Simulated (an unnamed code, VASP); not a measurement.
One calculation of MnPt2, two programs

```
CELL_PARAMETERS angstrom
2.85840 0.00000 0.00000
-1.42920 2.47545 0.00000
0.00000 0.00000 6.53250
ATOMIC_POSITIONS crystal
Pt 0.66667 0.33333 0.31621
Pt 0.33333 0.66667 0.68379
Mn 0.00000 0.00000 0.00000
```

Alike in both runs: task single point; functional PBE; k mesh 11 × 11 × 4; occupations gaussian, width 0.016 eV; collinear spin.

|  | VASP | unnamed code |
| --- | --- | --- |
| version | VASP 6.6.1 | unnamed code |
| potentials or method | VASP PAW PBE potentials, release 64 (Pt, Mn_pv) | unnamed-code PAW |
| plane-wave cutoff (eV) | 520 | 420 |
| valence electrons in the cell | 33 | 51 |

The unnamed code gave:

* gap on the k mesh at the Fermi level (eV): none
* pressure (GPa): -0.2
* traceless stress, the component that is largest in VASP (GPa): 1.84
* rms of the force components (eV/Å): 0.014
* net moment per atom (μB): 1.54
* size of the moment on the site where the two differ most (μB): 3.77

Question: Estimate VASP's values.

Answer: gap on the k mesh at the Fermi level (eV): none; pressure (GPa): -0.4; traceless stress, the component that is largest in VASP (GPa): 1.90; rms of the force components (eV/Å): 0.018; net moment per atom (μB): 1.54; size of the moment on the site where the two differ most (μB): 3.79.

Site moments also hang on the region over which each program counts them. Atom by atom the forces differ by 0.004 eV/Å (rms over components). A gap of «none» marks a metal or a gap that the smearing closes. VASP's potentials hold 33 valence electrons a cell and the unnamed code's 51, so a difference there can come from the potentials and not from the codes.

Spin-orbit coupling is off throughout.

Time and hardware:

|  | VASP | unnamed code |
| --- | --- | --- |
| wall time | not given | 15 s |
| run on | 1 core | 2 threads |
| processor | virtual AMD Turin | Arm Neoverse N1 |
| launch command | `mpirun -np 1 vasp_std > vasp.out` | `dft run input.yaml --threads 2 --pin off --max-ram 5632MiB --backend cpu --events-out ev --progress --plain --runs-dir out` |

Each time is that of a single run on a shared host, so it is rough. A run may also have computed things that aren't shown. The unnamed code was a development build. These times show the scale of the cost.
